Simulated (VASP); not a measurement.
Here is a VASP 6.6.1 calculation.

INCAR

```
SYSTEM = NaH
PREC     = Accurate       ! precision mode
ENCUT    = 500            ! plane-wave cutoff, eV
EDIFF    = 1E-6           ! SCF threshold, eV
ISMEAR   = 0              ! smearing method
SIGMA    = 0.02           ! smearing width, eV
LREAL    = .False.        ! projectors in reciprocal space
LASPH    = .True.         ! aspherical terms in the spheres
NELM     = 120            ! most SCF steps
ALGO     = Normal         ! electronic algorithm
ISIF     = 2              ! what is computed and relaxed
LWAVE    = .False.        ! write WAVECAR
LCHARG   = .True.         ! write CHGCAR
GGA      = PE             ! functional
LELF     = .True.         ! ELF
LVHAR    = .True.       
NBANDS   = 11             ! bands
GGA_COMPAT= .False.
```

KPOINTS

```
regular mesh
0
Gamma
  8 8 8
  0 0 0
```

POSCAR

```
NaH
1.0
    0.0000000000      2.4187325733      2.4187325733
    2.4187325733      0.0000000000      2.4187325733
    2.4187325733      2.4187325733      0.0000000000
Na H
1 1
Direct
    0.0000000000      0.0000000000      0.0000000000
    0.5000000000      0.5000000000      0.5000000000
```

Potentials or basis: VASP PAW PBE potentials, release 64 (Na_pv, H).

Command:

```bash
$ cat potpaw_PBE.64/Na_pv/POTCAR potpaw_PBE.64/H/POTCAR > POTCAR
$ mpirun -np 1 vasp_std > vasp.out
```

Q: Predict the pressure.

A: -0.1 GPa.

Q: Predict the band gap on the k mesh.

A: 3.76 eV (least direct gap 4.61 eV).

A k mesh can miss the band edges.

The PBE single point behind this (2 atoms in its input) needed 8.3 s (wall time) on one MPI rank of AMD EPYC 7R13 (Zen 3). The host was shared with other jobs, which can slow a run.
